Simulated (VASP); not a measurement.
# C (P6_3/mmc) in VASP: a series of runs, part 2 of 2

VASP 6.6.1. The steps go on from the part before.

### Step 3. Single point, LDA (atoms displaced along a vibrational mode, the cell strained)

INCAR

```
SYSTEM = C
ALGO     = Normal         ! electronic algorithm
EDIFF    = 1E-7           ! SCF threshold, eV
ENCUT    = 520            ! plane-wave cutoff, eV
ISIF     = 2              ! what is computed and relaxed
ISMEAR   = 0              ! smearing method
LASPH    = .True.         ! aspherical terms in the spheres
LCHARG   = .True.         ! write CHGCAR
LELF     = .True.         ! ELF
LREAL    = .False.        ! projectors in reciprocal space
LVHAR    = .True.       
LWAVE    = .False.        ! write WAVECAR
NBANDS   = 26             ! bands
NELM     = 80             ! most SCF steps
PREC     = Accurate       ! precision mode
SIGMA    = 0.05           ! smearing width, eV
```

KPOINTS

```
k-points
0
Gamma
  12 12 4
  0 0 0
```

POSCAR

```
C
1.0
    2.5767618147      0.0000000000      0.0000000000
   -1.2883809073      2.2315411910      0.0000000000
    0.0000000000      0.0000000000      7.6392674604
C
8
Direct
    0.0000000000      0.0000000000      0.0885539126
    0.0000000000      0.0000000000      0.5885539126
    0.0000000000      0.0000000000      0.4114460874
    0.0000000000      0.0000000000      0.9114460874
    0.3333333333      0.6666666667      0.1589518456
    0.6666666667      0.3333333333      0.6589518456
    0.3333333333      0.6666666667      0.3410481544
    0.6666666667      0.3333333333      0.8410481544
```

Potentials or basis: VASP PAW LDA potentials, release 64 (C).

Run with:

```bash
> cat potpaw_LDA.64/C/POTCAR > POTCAR
> mpirun -np 1 vasp_std > vasp.out
```

It took 53 s on 1 thread of Intel Xeon (Emerald Rapids), shared host; peak memory 0.16 GiB.

Results (log left out):

- Free energy: -78.7855 eV
- Pressure: 19.3 GPa
- Largest force: 5.142 eV/Å
- Band gap on the k mesh: 2.64 eV (least direct gap 2.92 eV)

Forces on the atoms (eV/Å):
```
C    0.000  0.000  5.142
C    0.000  0.000  5.142
C    0.000  0.000 -5.142
C    0.000  0.000 -5.142
C    0.000  0.000 -4.239
C    0.000  0.000 -4.239
C    0.000  0.000  4.239
C    0.000  0.000  4.239
```

Stress tensor (GPa, compression positive):
```
-39.86   0.00   0.00
  0.00 -39.86   0.00
  0.00   0.00 137.63
```

Levels at points of the mesh, in eV from the valence-band top:
| k point | band 13 | band 14 | band 15 | band 16 | band 17 | band 18 | band 19 | band 20 |
| --- | --- | --- | --- | --- | --- | --- | --- | --- |
| (0.00, 0.00, 0.00) | -3.10 | -2.25 | 0.00 | 0.00 | 2.92 | 2.92 | 5.86 | 5.92 |
| (0.50, 0.00, 0.00) | -5.89 | -5.28 | -4.69 | -2.60 | 2.64 | 4.19 | 4.82 | 5.70 |
| (0.00, 0.00, 0.50) | -1.38 | -1.38 | -1.38 | -1.38 | 4.44 | 4.44 | 4.44 | 4.44 |
| (0.50, 0.00, 0.50) | -5.89 | -5.89 | -3.91 | -3.91 | 3.12 | 3.12 | 6.56 | 6.56 |

Caveat: the cell differs from its parent crystal (atoms displaced along a vibrational mode, the cell strained); the stress differs along the axes, from -40 to 138 GPa; forces of over 1 eV/Å act on the atoms, so gaps and moduli don't describe the material at rest. A k mesh can miss the band edges.

### Step 4. Single point, LDA

INCAR

```
SYSTEM = C
PREC = Accurate
ENCUT = 1300
EDIFF = 1E-6
ISMEAR = 0
SIGMA = 0.05
LREAL = .False.
LASPH = .True.
NELM = 120
ALGO = Normal
ISIF = 2
LWAVE = .False.
LCHARG = .True.
LELF = .True.
LVHAR = .True.
NBANDS = 26
GGA_COMPAT = .False.
```

KPOINTS

```
regular mesh
0
Gamma
  12 12 4
  0 0 0
```

POSCAR

```
C
1.0
    2.4314921993      0.0000000000      0.0000000000
   -1.2157460996      2.1057340137      0.0000000000
    0.0000000000      0.0000000000      8.5978723127
C
8
Direct
    0.0000000000      0.0000000000      0.0929365318
    0.0000000000      0.0000000000      0.5929365318
    0.0000000000      0.0000000000      0.4070634682
    0.0000000000      0.0000000000      0.9070634682
    0.3333333333      0.6666666667      0.1555443640
    0.6666666667      0.3333333333      0.6555443640
    0.3333333333      0.6666666667      0.3444556360
    0.6666666667      0.3333333333      0.8444556360
```

Potentials or basis: VASP PAW LDA potentials, release 64 (C_h).

Run with:

```bash
> cat potpaw_LDA.64/C_h/POTCAR > POTCAR
> mpirun -np 1 vasp_std > vasp.out
```

It took 3.5 min on 1 thread of Intel Xeon Platinum 8259CL at 2.50GHz (Skylake/Cascade Lake), shared host; peak memory 0.33 GiB.

The run converged. Its results:

```
Free energy            : -80.4491 eV
Pressure               : 4.5 GPa
Largest force          : 0.036 eV/Å
Band gap on the k mesh : 3.64 eV
```

Forces in eV/Å, atoms in the order of the input:
```
C    0.000  0.000  0.036
C    0.000  0.000  0.036
C    0.000  0.000 -0.036
C    0.000  0.000 -0.036
C    0.000  0.000  0.027
C    0.000  0.000  0.027
C    0.000  0.000 -0.027
C    0.000  0.000 -0.027
```

Stress tensor (GPa, compression positive):
```
 32.71   0.00   0.00
  0.00  32.71   0.00
  0.00   0.00 -52.04
```

Levels at points of the mesh, in eV from the valence-band top:
```
           k point  band 12  band 13  band 14  band 15  band 16  band 17  band 18  band 19  band 20  band 21
(0.00, 0.00, 0.00)    -1.36    -1.36    -0.46     0.00     0.00     3.64     6.08     6.08     7.63     7.63
(0.50, 0.00, 0.00)    -5.14    -4.97    -4.88    -3.95    -3.32     4.60     5.55     5.59     6.51     6.73
(0.00, 0.00, 0.50)    -2.11    -0.48    -0.48    -0.48    -0.48     6.11     6.11     6.69     6.69     6.69
(0.50, 0.00, 0.50)    -5.79    -4.92    -4.92    -3.86    -3.86     5.77     5.77     6.11     6.11     7.15
```

Caveat: the stress differs along the axes, from -52 to 33 GPa. A k mesh can miss the band edges.

### Step 5. Single point, LDA (atoms displaced along a vibrational mode, the cell strained)

INCAR

```
  PREC = Accurate
  ENCUT = 520
  EDIFF = 1E-7
  ISMEAR = 0
  SIGMA = 0.05
  LREAL = F
  LASPH = T
  NELM = 80
  ALGO = Normal
  ISIF = 2
  LWAVE = F
  LCHARG = F
  NBANDS = 26
```

KPOINTS

```
Automatic mesh
0
Gamma
  12 12 4
```

POSCAR

```
C
1.0
    2.5767618147      0.0000000000      0.0000000000
   -1.2883809073      2.2315411910      0.0000000000
    0.0000000000      0.0000000000      7.6392674604
C
8
Direct
    0.0000000000      0.0000000000      0.1002408971
    0.0000000000      0.0000000000      0.6002408971
    0.0000000000      0.0000000000      0.3997591029
    0.0000000000      0.0000000000      0.8997591029
    0.3333333333      0.6666666667      0.1498652280
    0.6666666667      0.3333333333      0.6498652280
    0.3333333333      0.6666666667      0.3501347720
    0.6666666667      0.3333333333      0.8501347720
```

Potentials or basis: VASP PAW LDA potentials, release 64 (C).

Run with:

```bash
> cat potpaw_LDA.64/C/POTCAR > POTCAR
> mpirun -np 1 vasp_std > vasp.out
```

It took 28 s on 1 thread of Intel Xeon 8481C, shared host; peak memory 0.16 GiB.

It converged, with:

```yaml
Free_energy: -78.9667 eV
Pressure: 6.2 GPa
Largest_force: 3.961 eV/Å
Band_gap_on_the_k_mesh: 1.81 eV (least direct gap 3.73 eV)
```

Forces on the atoms (eV/Å):
```
C    0.000  0.000 -3.961
C    0.000  0.000 -3.961
C    0.000  0.000  3.961
C    0.000  0.000  3.961
C    0.000  0.000  2.511
C    0.000  0.000  2.511
C    0.000  0.000 -2.511
C    0.000  0.000 -2.511
```

Stress tensor (GPa, compression positive):
```
-35.37   0.00   0.00
  0.00 -35.37   0.00
  0.00   0.00  89.41
```

Levels at points of the mesh, in eV from the valence-band top:
```
           k point  band 14  band 15  band 16  band 17  band 18  band 19
(0.00, 0.00, 0.00)    -1.75    -1.75     0.00     3.73     3.73     4.45
(0.50, 0.00, 0.00)    -4.32    -4.31    -3.83     1.81     3.45     3.79
(0.00, 0.00, 0.50)    -2.52    -1.88    -1.88     4.47     4.47     4.47
(0.50, 0.00, 0.50)    -5.22    -5.01    -5.01     2.24     2.24     5.73
```

Caveat: the cell differs from its parent crystal (atoms displaced along a vibrational mode, the cell strained); the stress differs along the axes, from -35 to 89 GPa; forces of over 1 eV/Å act on the atoms, so gaps and moduli don't describe the material at rest. A k mesh can miss the band edges.

### Step 6. Single point, LDA (atoms displaced along a vibrational mode, the cell strained)

INCAR

```
SYSTEM = C
PREC = Accurate
ENCUT = 1300
EDIFF = 1E-6
ISMEAR = 0
SIGMA = 0.05
LREAL = .False.
LASPH = .True.
NELM = 120
ALGO = Normal
ISIF = 2
LWAVE = .False.
LCHARG = .False.
NBANDS = 26
GGA_COMPAT = .False.
```

KPOINTS

```
Automatic mesh
0
Gamma
  12 12 4
  0 0 0
```

POSCAR

```
C
1.0
    2.4314921993      0.0000000000      0.0000000000
   -1.2157460996      2.1057340137      0.0000000000
    0.0000000000      0.0000000000      8.5978723127
C
8
Direct
    0.0000000000      0.0000000000      0.0973191510
    0.0000000000      0.0000000000      0.5973191510
    0.0000000000      0.0000000000      0.4026808490
    0.0000000000      0.0000000000      0.9026808490
    0.3333333333      0.6666666667      0.1521368824
    0.6666666667      0.3333333333      0.6521368824
    0.3333333333      0.6666666667      0.3478631176
    0.6666666667      0.3333333333      0.8478631176
```

Potentials or basis: VASP PAW LDA potentials, release 64 (C_h).

Run with:

```bash
> cat potpaw_LDA.64/C_h/POTCAR > POTCAR
> mpirun -np 1 vasp_std > vasp.out
```

Wall time 3.4 min (1 thread of Intel Xeon Platinum 8124M at 3.00GHz (Skylake/Cascade Lake), shared host); peak memory 0.33 GiB.

Results (log left out):

| Property | Result |
| --- | --- |
| Free energy | -80.1948 eV |
| Pressure | 10.2 GPa |
| Largest force | 1.934 eV/Å |
| Band gap on the k mesh | 1.88 eV |

Forces in eV/Å, atoms in the order of the input:
```
C    0.000  0.000 -1.934
C    0.000  0.000 -1.934
C    0.000  0.000  1.934
C    0.000  0.000  1.934
C    0.000  0.000  1.644
C    0.000  0.000  1.644
C    0.000  0.000 -1.644
C    0.000  0.000 -1.644
```

Stress tensor (GPa, compression positive):
```
 35.87   0.00   0.00
  0.00  35.87   0.00
  0.00   0.00 -41.22
```

Levels at points of the mesh, in eV from the valence-band top:
| k point | band 14 | band 15 | band 16 | band 17 | band 18 | band 19 |
| --- | --- | --- | --- | --- | --- | --- |
| (0.00, 0.00, 0.00) | -1.35 | -1.35 | 0.00 | 1.88 | 5.71 | 5.71 |
| (0.50, 0.00, 0.00) | -5.35 | -4.67 | -4.13 | 3.56 | 4.35 | 4.74 |
| (0.00, 0.00, 0.50) | -1.73 | -1.73 | -1.73 | 5.06 | 5.06 | 6.18 |
| (0.50, 0.00, 0.50) | -5.13 | -5.11 | -5.11 | 4.78 | 4.78 | 5.32 |

Caveat: the cell differs from its parent crystal (atoms displaced along a vibrational mode, the cell strained); the stress differs along the axes, from -41 to 36 GPa; forces of over 1 eV/Å act on the atoms, so gaps and moduli don't describe the material at rest. A k mesh can miss the band edges.

### Step 7. Summary

```tsv
potentials or basis	cell	cutoff (eV)	gap on the mesh (eV)	pressure (GPa)	largest force (eV/Å)
VASP PAW LDA potentials, release 64 (C_h)	a = 2.402, b = 2.402, c = 8.789 Å, angles 90.0, 90.0, 120.0°, 8 atoms, atomic positions A	1300	2.59	2.8	3.58
VASP PAW LDA potentials, release 64 (C)	a = 2.577, b = 2.577, c = 7.639 Å, angles 90.0, 90.0, 120.0°, 8 atoms, atomic positions B	520	2.64	19.3	5.14
VASP PAW LDA potentials, release 64 (C_h)	a = 2.431, b = 2.431, c = 8.598 Å, angles 90.0, 90.0, 120.0°, 8 atoms, atomic positions C	1300	3.64	4.5	0.04
VASP PAW LDA potentials, release 64 (C)	a = 2.577, b = 2.577, c = 7.639 Å, angles 90.0, 90.0, 120.0°, 8 atoms, atomic positions D	520	1.81	6.2	3.96
VASP PAW LDA potentials, release 64 (C_h)	a = 2.431, b = 2.431, c = 8.598 Å, angles 90.0, 90.0, 120.0°, 8 atoms, atomic positions E	1300	1.88	10.2	1.93
```

Alike in all rows: task single point; level LDA; no spin polarisation; k mesh 12 × 12 × 4; smearing gaussian 0.05 eV.

Caveats: forces of over 1 eV/Å act on the atoms, so gaps and moduli don't describe the material at rest (at least some runs); the stress differs along the axes, from -86 to 47 GPa (at least some runs); the stress differs along the axes, from -40 to 138 GPa (at least some runs); the stress differs along the axes, from -52 to 33 GPa (at least some runs); the stress differs along the axes, from -35 to 89 GPa (at least some runs); the stress differs along the axes, from -41 to 36 GPa (at least some runs).

Absolute energies hang on the potentials; compare differences alone.
